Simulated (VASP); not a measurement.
# AlN (F-43m) in VASP: a series of runs

Runs on AlN. Level: r2SCAN. Tasks: elastic constants.

Program: VASP 6.6.1. These are calculated values, not measurements. Logs are shortened: lines on timing, memory, paths and dates and some standing lists are left out, and cuts for length are marked.

## (1) The cell of the first run

The structure is cubic, space group F-43m (No. 216). The conventional cell has a = 4.343 Å, b = 4.343 Å, c = 4.343 Å, α = 90.00°, β = 90.00°, γ = 90.00°. Al (site symmetry -43m) has 4 N at 1.88 Å within 2.5 Å. N (site symmetry -43m) has 4 Al at 1.88 Å within 2.5 Å.

## (2) Elastic constants, r2SCAN

Contents of INCAR:

```
SYSTEM = AlN
PREC = Accurate
ENCUT = 600
EDIFF = 1E-8
ISMEAR = 0
SIGMA = 0.01
LREAL = .False.
LASPH = .True.
NELM = 100
ALGO = Normal
ISIF = 3
LWAVE = .False.
LCHARG = .True.
METAGGA = R2SCAN
LMIXTAU = .True.
NBANDS = 11
IBRION = 6
NFREE = 2
POTIM = 0.015
NSW = 1
```

Contents of KPOINTS:

```
Automatic mesh
0
Gamma
  8 8 8
  0 0 0
```

Contents of POSCAR:

```
AlN
1.0
    0.0000000000      2.1715650089      2.1715650089
    2.1715650089      0.0000000000      2.1715650089
    2.1715650089      2.1715650089      0.0000000000
Al N
1 1
Direct
    0.0000000000      0.0000000000      0.0000000000
    0.2500000000      0.2500000000      0.2500000000
```

Potentials or basis: VASP PAW PBE potentials, release 64 (Al, N).

On the command line:

```console
$ cat potpaw_PBE.64/Al/POTCAR potpaw_PBE.64/N/POTCAR > POTCAR
$ mpirun -np 1 vasp_std > vasp.out
```

OUTCAR:

```text
SYSTEM = AlN
   PREC = Accurate
   ENCUT = 600
   EDIFF = 1E-8
   ISMEAR = 0
   LREAL = .False.
   LASPH = .True.
   NELM = 100
   ISIF = 3
   METAGGA = R2SCAN
   IBRION = 6
   NFREE = 2
   POTIM = 0.015
   NSW = 1

 ion  position               nearest neighbor table
   1  0.000  0.000  0.000-   2 1.88   2 1.88   2 1.88   2 1.88
   2  0.250  0.250  0.250-   1 1.88   1 1.88   1 1.88   1 1.88

  LATTYP: Found a face centered cubic cell.
 ALAT       =     4.3431300178

  Lattice vectors:

 A1 = (   0.0000000000,   2.1715650089,   2.1715650089)
 A2 = (   2.1715650089,   0.0000000000,   2.1715650089)
 A3 = (   2.1715650089,   2.1715650089,   0.0000000000)

Analysis of symmetry for initial positions (statically):
=====================================================================
 Subroutine PRICEL returns:
 Original cell was already a primitive cell.

 Routine SETGRP: Setting up the symmetry group for a
 face centered cubic supercell.

 Subroutine GETGRP returns: Found 24 space group operations
 (whereof 24 operations were pure point group operations)
 out of a pool of 48 trial point group operations.

The static configuration has the point symmetry T_d .

Analysis of symmetry for dynamics (positions and initial velocities):
=====================================================================
 Subroutine PRICEL returns:
 Original cell was already a primitive cell.

 Routine SETGRP: Setting up the symmetry group for a
 face centered cubic supercell.

 Subroutine GETGRP returns: Found 24 space group operations
 (whereof 24 operations were pure point group operations)
 out of a pool of 48 trial point group operations.

The dynamic configuration has the point symmetry T_d .

 Subroutine INISYM returns: Found 24 space group operations
 (whereof 24 operations are pure point group operations),
 and found     1 'primitive' translations
[... 669 lines left out ...]
      2       0.6111      2.00000
      3       3.5956      2.00000
      4       4.7427      2.00000
      5      13.7500      0.00000
      6      16.1316      0.00000
      7      19.1926      0.00000
      8      19.6681      0.00000
      9      24.4269      0.00000
     10      26.0189      0.00000
     11      29.5291      0.00000

 [... further k-points ...]

------------------------ aborting loop because EDIFF is reached ----------------------------------------

  FORCE on cell =-STRESS in cart. coord.  units (eV):
  Direction    XX          YY          ZZ          XY          YZ          ZX
  --------------------------------------------------------------------------------------
  -------------------------------------------------------------------------------------
  Total        0.4702480      0.4765903      0.4765903      0.0000000      0.1467039      0.0000000
  in kB       36.7865464     37.2826909     37.2826909      0.0000000     11.4763465      0.0000000
  external PRESSURE =      37.1173094 kB  Pullay stress =       0.0000000 kB
[... 17 lines left out ...]
  FREE ENERGIE OF THE ION-ELECTRON SYSTEM (eV)
  ---------------------------------------------------
  free  energy   TOTEN  =       -19.1736490302 eV

  energy  without entropy=      -19.1736490302  energy(sigma->0) =      -19.17364903

 INTERNAL STRAIN TENSORS FROM STRAINED CELLS
 ============================================

 INTERNAL STRAIN TENSOR FOR ION    1 for displacements in x,y,z  (eV/Angst):
          X           Y           Z          XY          YZ          ZX
  --------------------------------------------------------------------------------
  x     0.00000    -0.00000     0.00000     0.00000     9.80912     0.00000
  y    -0.00000     0.00000     0.00000     0.00000     0.00000     9.80898
  z    -0.00000    -0.00000     0.00000     9.80924     0.00000     0.00000

 INTERNAL STRAIN TENSORS FROM DISPLACED ATOMS
 ============================================

 INTERNAL STRAIN TENSOR FOR ION    1 for displacements in x,y,z  (eV/Angst):
          X           Y           Z          XY          YZ          ZX
  --------------------------------------------------------------------------------
  x     0.00000    -0.00000    -0.00000     0.00000     9.82455     0.00000
  y     0.00000    -0.00000     0.00000     0.00000     0.00000     9.82455
  z    -0.00000    -0.00000     0.00000     9.82455     0.00000     0.00000

 INTERNAL STRAIN TENSOR FOR ION    2 for displacements in x,y,z  (eV/Angst):
          X           Y           Z          XY          YZ          ZX
  --------------------------------------------------------------------------------
  x    -0.00000     0.00000     0.00000     0.00000    -9.78024     0.00000
  y     0.00000    -0.00000     0.00000     0.00000     0.00000    -9.78024
  z     0.00000     0.00000    -0.00000    -9.78024     0.00000     0.00000

 Eigenvectors and eigenvalues of the dynamical matrix
 ----------------------------------------------------

   1 f  =   20.532624 THz   129.010281 2PiTHz  684.894611 cm-1    84.916071 meV
             X         Y         Z           dx          dy          dz
      0.000000  0.000000  0.000000     0.000000    0.585272    0.000000
      1.085783  1.085783  1.085783     0.000000   -0.810837    0.000000
[... 21 lines left out ...]
   6 f/i=    0.019596 THz     0.123128 2PiTHz    0.653665 cm-1     0.081044 meV
             X         Y         Z           dx          dy          dz
      0.000000  0.000000  0.000000     0.000000    0.000000    0.810837
      1.085783  1.085783  1.085783     0.000000    0.000000    0.585272

--------------------------------------------------------------------------------------------------------

 ELASTIC MODULI CONTR FROM IONIC RELAXATION (kBar)
 Direction    XX          YY          ZZ          XY          YZ          ZX
 --------------------------------------------------------------------------------
 XX          -0.0000      0.0000      0.0000      0.0000     -0.0000      0.0000
 YY           0.0000     -0.0000      0.0000      0.0000      0.0000     -0.0000
 ZZ           0.0000      0.0000     -0.0000     -0.0000      0.0000      0.0000
 XY           0.0000      0.0000     -0.0000   -472.4326      0.0000      0.0000
 YZ          -0.0000      0.0000      0.0000      0.0000   -472.4326      0.0000
 ZX           0.0000     -0.0000      0.0000      0.0000      0.0000   -472.4326
 --------------------------------------------------------------------------------

 TOTAL ELASTIC MODULI (kBar)
 Direction    XX          YY          ZZ          XY          YZ          ZX
 --------------------------------------------------------------------------------
 XX        3193.6508   1745.3370   1745.3370      0.0000     -0.0000     -0.0000
 YY        1745.3370   3193.6508   1745.3370     -0.0000     -0.0000     -0.0000
 ZZ        1745.3370   1745.3370   3193.6508     -0.0000     -0.0000      0.0000
 XY           0.0000     -0.0000     -0.0000   2023.3035     -0.0000      0.0000
 YZ          -0.0000     -0.0000     -0.0000     -0.0000   2023.3035     -0.0000
 ZX          -0.0000     -0.0000      0.0000      0.0000     -0.0000   2023.3035
 --------------------------------------------------------------------------------
```

stdout:

```text
POSCAR found type information on POSCAR AlN
 POSCAR found :  2 types and       2 ions
 scaLAPACK will be used
 -----------------------------------------------------------------------------
|                                                                             |
|                                                                             |
|     You enforced a specific xc type in the INCAR file but a different       |
|     I HOPE YOU KNOW WHAT YOU ARE DOING!                                     |
[... 32 lines left out ...]
 Finite differences progress:
 bond charge predicted
 Finite differences progress:
 bond charge predicted
 Finite differences progress:
 bond charge predicted
 Finite differences progress:
 bond charge predicted
 Finite differences progress:
 bond charge predicted
 Finite differences progress:
 bond charge predicted
 Finite differences progress:
```

Run time: 23 min. Hardware: 1 thread of AMD EPYC 9R45 (Zen 5), shared host; peak memory 0.19 GiB.

What came out:

- Elastic constants C11, C12, C44: 323, 178, 202 GPa
- Voigt bulk modulus: 226 GPa
- Highest phonon frequency at Γ, LO-TO splitting left out: 685 cm⁻¹

Phonon frequencies in cm⁻¹ (negative: imaginary):
| q point | frequencies |
| --- | --- |
| (0.000, 0.000, 0.000) | -1 -1 -1 685 685 685 |

Elastic tensor in Voigt notation (GPa, in the Cartesian axes of the cell as first typed):
```
323 178 178   0   0   0
178 323 178   0   0   0
178 178 323   0   0   0
  0   0   0 202   0   0
  0   0   0   0 202   0
  0   0   0   0   0 202
```

Clamped-ion elastic tensor (GPa):
```
323 178 178   0   0   0
178 323 178   0   0   0
178 178 323   0   0   0
  0   0   0 250   0   0
  0   0   0   0 250   0
  0   0   0   0   0 250
```

On the elastic constants: the cell is under a pressure of 3.7 GPa, the mean of the first three numbers on the first "in kB" line of OUTCAR. That line isn't among those quoted here. VASP's IBRION = 6 tables leave the pressure out of the nine constants of the upper-left block (C11, C12, …, C33). This is a convention, and it matters only for a stressed cell: the moduli and the test of stability need the slopes of stress against strain, which include it. So 3.7 GPa was added to those nine, and the others, such as C44, are unchanged. That makes C11 323 GPa in place of 319, and the Voigt bulk modulus 226 GPa in place of 223. The table in the OUTCAR excerpt is as VASP printed it.

Caveat: the cell is under stress, which shifts elastic constants; the PAW data sets were made with another functional, which shifts forces and pressure a little.

## (3) Elastic constants, r2SCAN

This run uses another cell than the first one, of 10.33 Å³/atom.

Contents of INCAR:

```
SYSTEM = AlN
PREC     = Accurate       ! precision mode
ENCUT    = 600            ! plane-wave cutoff, eV
EDIFF    = 1E-8           ! SCF threshold, eV
ISMEAR   = 0              ! smearing method
SIGMA    = 0.01           ! smearing width, eV
LREAL    = .False.        ! projectors in reciprocal space
LASPH    = .True.         ! aspherical terms in the spheres
NELM     = 60             ! most SCF steps
ALGO     = Normal         ! electronic algorithm
ISIF     = 3              ! what is computed and relaxed
LWAVE    = .False.        ! write WAVECAR
LCHARG   = .False.        ! write CHGCAR
METAGGA  = R2SCAN         ! meta-GGA
LMIXTAU  = .True.       
NBANDS   = 11             ! bands
IBRION   = 6              ! ionic algorithm
NFREE    = 2            
POTIM    = 0.015          ! step
NSW      = 1              ! ionic steps
```

KPOINTS is that of step 2.

Contents of POSCAR:

```
AlN
1.0
    0.0000000000      2.1780711879      2.1780711879
    2.1780711879      0.0000000000      2.1780711879
    2.1780711879      2.1780711879      0.0000000000
Al N
1 1
Direct
    0.0000000000      0.0000000000      0.0000000000
    0.2500000000      0.2500000000      0.2500000000
```

Potentials or basis: VASP PAW PBE potentials, release 64 (Al, N).

On the command line:

```console
$ cat potpaw_PBE.64/Al/POTCAR potpaw_PBE.64/N/POTCAR > POTCAR
$ mpirun -np 1 vasp_std > vasp.out
```

Wall time 21 min (1 thread of AMD EPYC 9R45 (Zen 5), shared host); peak memory 0.19 GiB.

The run converged. Its results:

* Elastic constants C11, C12, C44: 316, 170, 200 GPa
* Voigt bulk modulus: 219 GPa
* Highest phonon frequency at Γ, LO-TO splitting left out: 676 cm⁻¹

Phonon frequencies in cm⁻¹ (negative: imaginary):
| q point | frequencies |
| --- | --- |
| (0.000, 0.000, 0.000) | -1 -1 -1 676 676 676 |

Elastic tensor in Voigt notation (GPa, in the Cartesian axes of the cell as first typed):
```
316 170 170   0   0   0
170 316 170   0   0   0
170 170 316   0   0   0
  0   0   0 200   0   0
  0   0   0   0 200   0
  0   0   0   0   0 200
```

Clamped-ion elastic tensor (GPa):
```
316 170 170   0   0   0
170 316 170   0   0   0
170 170 316   0   0   0
  0   0   0 243   0   0
  0   0   0   0 243   0
  0   0   0   0   0 243
```

On the elastic constants: here the cell is under a pressure of 1.7 GPa, so 1.7 GPa was added to the nine constants of the upper-left block (C11, C12, …, C33). That makes C11 316 GPa in place of 314, and the Voigt bulk modulus 219 GPa in place of 217.

Caveat: the cell is under stress, which shifts elastic constants; the PAW data sets were made with another functional, which shifts forces and pressure a little.

## (4) Elastic constants, r2SCAN

This run uses another cell than the first one, of 10.38 Å³/atom.

Contents of INCAR:

```
SYSTEM = AlN
PREC = Accurate
ENCUT = 600
EDIFF = 1E-8
ISMEAR = 0
SIGMA = 0.01
LREAL = .FALSE.
LASPH = .TRUE.
NELM = 80
ALGO = Normal
ISIF = 3
LWAVE = .FALSE.
LCHARG = .FALSE.
METAGGA = R2SCAN
LMIXTAU = .TRUE.
IBRION = 6
NFREE = 2
POTIM = 0.015
NSW = 1
```

Contents of KPOINTS:

```
regular mesh
0
G
  8 8 8
  0 0 0
```

Contents of POSCAR:

```
AlN
1.0
    0.0000000000      2.1814623783      2.1814623783
    2.1814623783      0.0000000000      2.1814623783
    2.1814623783      2.1814623783      0.0000000000
Al N
1 1
Direct
    0.0000000000      0.0000000000      0.0000000000
    0.2500000000      0.2500000000      0.2500000000
```

On the command line:

```console
$ cat potpaw_PBE.64/Al/POTCAR potpaw_PBE.64/N/POTCAR > POTCAR
$ mpirun -np 1 vasp_std > vasp.out
```

Run time: 40 min. Hardware: 1 thread of Oxide Virtual Turin-like, shared host; peak memory 0.19 GiB.

It converged, with:

```yaml
Elastic_constants_C11_C12_C44: 312, 166, 199 GPa
Voigt_bulk_modulus: 215 GPa
Highest_phonon_frequency_at_Γ_LO-TO_splitting_left_out: 672 cm⁻¹
```

Phonon frequencies in cm⁻¹ (negative: imaginary):
| q point | frequencies |
| --- | --- |
| (0.000, 0.000, 0.000) | 0 0 0 672 672 672 |

Elastic tensor in Voigt notation (GPa, in the Cartesian axes of the cell as first typed):
```
312 166 166   0   0   0
166 312 166   0   0   0
166 166 312   0   0   0
  0   0   0 199   0   0
  0   0   0   0 199   0
  0   0   0   0   0 199
```

Clamped-ion elastic tensor (GPa):
```
312 166 166   0   0   0
166 312 166   0   0   0
166 166 312   0   0   0
  0   0   0 240   0   0
  0   0   0   0 240   0
  0   0   0   0   0 240
```

On the elastic constants: here the cell is under a pressure of 0.67 GPa, so 0.67 GPa was added to the nine constants of the upper-left block (C11, C12, …, C33). That makes C11 312 GPa in place of 311, and the Voigt bulk modulus 215 GPa in place of 214.

Caveat: the PAW data sets were made with another functional, which shifts forces and pressure a little.

## (5) Elastic constants, r2SCAN

This run uses another cell than the first one, of 10.43 Å³/atom.

Contents of INCAR:

```
PREC = Accurate
ENCUT = 600
EDIFF = 1E-8
ISMEAR = 0
SIGMA = 0.01
LREAL = F
LASPH = T
NELM = 100
ALGO = Normal
ISIF = 3
LWAVE = F
LCHARG = F
METAGGA = R2SCAN
LMIXTAU = T
NBANDS = 11
IBRION = 6
NFREE = 2
POTIM = 0.015
NSW = 1
```

Contents of KPOINTS:

```
Automatic mesh
0
Gamma
  8 8 8
```

Contents of POSCAR:

```
AlN
1.0
    0.0000000000      2.1848999340      2.1848999340
    2.1848999340      0.0000000000      2.1848999340
    2.1848999340      2.1848999340      0.0000000000
Al N
1 1
Direct
    0.0000000000      0.0000000000      0.0000000000
    0.2500000000      0.2500000000      0.2500000000
```

On the command line:

```console
$ cat potpaw_PBE.64/Al/POTCAR potpaw_PBE.64/N/POTCAR > POTCAR
$ mpirun -np 1 vasp_std > vasp.out
```

Run time: 56 min. Hardware: 1 thread of Oxide Virtual Turin-like, shared host; peak memory 0.19 GiB.

The run converged. Its results:

| Quantity | Value |
| --- | --- |
| Elastic constants C11, C12, C44 | 309, 162, 198 GPa |
| Voigt bulk modulus | 211 GPa |
| Highest phonon frequency at Γ, LO-TO splitting left out | 667 cm⁻¹ |

Phonon frequencies in cm⁻¹ (negative: imaginary):
| q point | frequencies |
| --- | --- |
| (0.000, 0.000, 0.000) | 0 0 0 667 667 667 |

Elastic tensor in Voigt notation (GPa, in the Cartesian axes of the cell as first typed):
```
309 162 162   0   0   0
162 309 162   0   0   0
162 162 309   0   0   0
  0   0   0 198   0   0
  0   0   0   0 198   0
  0   0   0   0   0 198
```

Clamped-ion elastic tensor (GPa):
```
309 162 162   0   0   0
162 309 162   0   0   0
162 162 309   0   0   0
  0   0   0 237   0   0
  0   0   0   0 237   0
  0   0   0   0   0 237
```

Caveat: the PAW data sets were made with another functional, which shifts forces and pressure a little.
